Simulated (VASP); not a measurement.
Write the native input for VASP 6.6.1 that does the following.

| Property | Result |
| --- | --- |
| Task | single point |
| Functional | PBE |
| Potentials or basis | VASP PAW PBE potentials, release 64 (Dy_3, Be), 4f in core |
| Cutoff | 600 eV |
| k mesh | 10 × 10 × 10 |
| Occupations | gaussian, width 0.1 eV |
| Spin | no spin polarisation |
| Dipole correction | no |
| Further INCAR settings | ALGO = Normal; EDIFF = 1e-06; NBANDS = 19 |

The structure of DyBe lies in POSCAR:

```
DyBe
1.0
    2.3578117784     -4.0880529117      0.0000000000
    2.3578117784      4.0880529117      0.0000000000
    0.0000000000      0.0000000000      4.0321413269
Dy Be
2 2
Direct
    0.1665483723      0.8334516277      0.7500000000
    0.8334516277      0.1665483723      0.2500000000
    0.4996975833      0.5003024167      0.7500000000
    0.5003024167      0.4996975833      0.2500000000
```

The cell was generated, and may not be a known phase.

One way to write it, as run:

INCAR

```
SYSTEM = DyBe
ALGO     = Normal         ! electronic algorithm
EDIFF    = 1E-6           ! SCF threshold, eV
ENCUT    = 600            ! plane-wave cutoff, eV
GGA      = PE             ! functional
GGA_COMPAT= .False.      
ISIF     = 2              ! what is computed and relaxed
ISMEAR   = 0              ! smearing method
LASPH    = .True.         ! aspherical terms in the spheres
LCHARG   = .True.         ! write CHGCAR
LELF     = .True.         ! ELF
LMAXMIX  = 6              ! l up to which the mixer works
LREAL    = .False.        ! projectors in reciprocal space
LVHAR    = .True.       
LWAVE    = .False.        ! write WAVECAR
NBANDS   = 19             ! bands
NELM     = 200            ! most SCF steps
PREC     = Accurate       ! precision mode
SIGMA    = 0.1            ! smearing width, eV
```

KPOINTS

```
k-points
0
Gamma
  10 10 10
  0 0 0
```

Potentials or basis: VASP PAW PBE potentials, release 64 (Dy_3, Be), 4f in core.

Command:

```bash
$ cat potpaw_PBE.64/Dy_3/POTCAR potpaw_PBE.64/Be/POTCAR > POTCAR
$ mpirun -np 1 vasp_std > vasp.out
```

Results of the run:

```json
{
 "Pressure": "0.3 GPa",
 "Band gap on the k mesh": "zero (bands 11 and 12 overlap by 1.67 eV)"
}
```

Caveat: spin-orbit coupling is left out, which moves the levels of the heavy elements; the 4f electrons are frozen in the core, so they carry no moment and show no levels.

Run time: 2.1 min on 1 thread of Intel(R) Xeon(R) 6975P-C (Granite Rapids), with other jobs on the host, peak memory 0.45 GiB.
